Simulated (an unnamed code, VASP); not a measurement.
## Pt in VASP and in the unnamed code

```xyz
2
Lattice="3.1723 0.0000 0.0000 -1.5862 2.1501 0.0000 0.0000 0.0000 4.7814" Properties=species:S:1:pos:R:3 pbc="T T T"
Pt    1.5862    0.7167    3.5860
Pt    0.0000    1.4334    1.1953
```

Change from the starting cell: normal strain along x +0.1500, normal strain along y -0.1000.

Alike in both runs: task single point; functional PBE; k mesh 18 × 18 × 10; occupations gaussian, width 0.15 eV; no spin polarisation.

|  | VASP | unnamed code |
| --- | --- | --- |
| version | VASP 6.6.1 | unnamed code |
| potentials or method | VASP PAW PBE potentials, release 64 (Pt) | scalar-relativistic, plane waves, PAW |
| plane-wave cutoff (eV) | 520 | 420 |
| valence electrons in the cell | 20 | 36 |

|  | VASP | unnamed code | unnamed code less VASP |
| --- | --- | --- | --- |
| gap on the k mesh at the Fermi level (eV) | none | none | - |
| pressure (GPa) | -1.8 | -1.3 | +0.45 |
| traceless stress, the component that is largest in VASP (GPa) | 11.51 | 11.65 | +0.137 |
| rms of the force components (eV/Å) | 0.110 | 0.110 | +0.0001 |

Atom by atom the forces differ by 0.000 eV/Å (rms over components). A gap of «none» marks a metal or a gap that the smearing closes. VASP's potentials hold 20 valence electrons a cell and the unnamed code's 36, so a difference there can come from the potentials and not from the codes.

Spin-orbit coupling is off throughout.

Cost of the runs:

|  | VASP | unnamed code |
| --- | --- | --- |
| wall time | not given | 7.7 s |
| run on | 1 core | 1 thread |
| processor | Intel Xeon 8259CL | Intel Xeon 6975P-C (Granite Rapids) |
| launch command | `mpirun -np 1 vasp_std > vasp.out` | `dft run input.yaml --threads 1 --pin off --max-ram 2048MiB --backend cpu --events-out ev --progress --plain --runs-dir out` |

Each time is that of a single run on a shared host, so it is rough. A run may also have computed things that aren't shown. The unnamed code was a development build. These times show the scale of the cost.
